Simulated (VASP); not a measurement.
Write the native input for VASP 6.6.1 that does the following.

```yaml
Task: relaxation of cell and atoms
Functional: PBE
Potentials_or_basis: VASP PAW PBE potentials, release 64 (Ti_sv, Cl)
Cutoff: 600 eV
k_mesh: 8 × 8 × 8
Occupations: gaussian, width 0.1 eV
Spin: no spin polarisation
Dipole_correction: no
Further_INCAR_settings: ALGO = Normal; EDIFF = 1e-06; IBRION = 2; EDIFFG = -0.01; NSW = 100; ISIF = 3
```

The structure of Ti2Cl lies in POSCAR:

```
Ti2Cl
1.0
    0.0000000000      3.8511610900      3.8511610900
    3.8511610900      0.0000000000      3.8511610900
    3.8511610900      3.8511610900      0.0000000000
Ti Cl
4 2
Direct
    0.6250000000      0.6250000000      0.6250000000
    0.1250000000      0.6250000000      0.6250000000
    0.6250000000      0.6250000000      0.1250000000
    0.6250000000      0.1250000000      0.6250000000
    0.0000000000      0.0000000000      0.0000000000
    0.2500000000      0.2500000000      0.2500000000
```

The cell was generated, and may not be a known phase.

One way to write it, as run:

INCAR

```
SYSTEM = Ti2Cl
  PREC = Accurate
  ENCUT = 600
  EDIFF = 1E-6
  ISMEAR = 0
  SIGMA = 0.1
  LREAL = .False.
  LASPH = .True.
  NELM = 100
  ALGO = Normal
  ISIF = 3
  LWAVE = .False.
  LCHARG = .False.
  GGA = PE
  IBRION = 2
  NSW = 100
  EDIFFG = -0.01
```

KPOINTS

```
regular mesh
0
Gamma
  8 8 8
  0 0 0
```

Potentials or basis: VASP PAW PBE potentials, release 64 (Ti_sv, Cl).

Launch:

```console
$ cat potpaw_PBE.64/Ti_sv/POTCAR potpaw_PBE.64/Cl/POTCAR > POTCAR
$ mpirun -np 1 vasp_std > vasp.out
```

It gave:

The relaxed volume is 19.53 Å³/atom and the relaxed cell is a = 5.492 Å, b = 5.492 Å, c = 5.492 Å, α = 60.00°, β = 60.00°, γ = 60.00°. The space group after relaxing (to 0.1 Å) is Fd-3m (No. 227). The energy gained by relaxing is 2.1 meV/atom and the ionic steps are 3. The pressure after relaxing is 0.1 GPa and the band gap on the k mesh is zero (bands 31 and 32 overlap by 0.42 eV).

It took 10 min on 1 thread of Intel(R) Xeon(R) 6975P-C (Granite Rapids), on a shared host, peak memory 0.4 GiB.
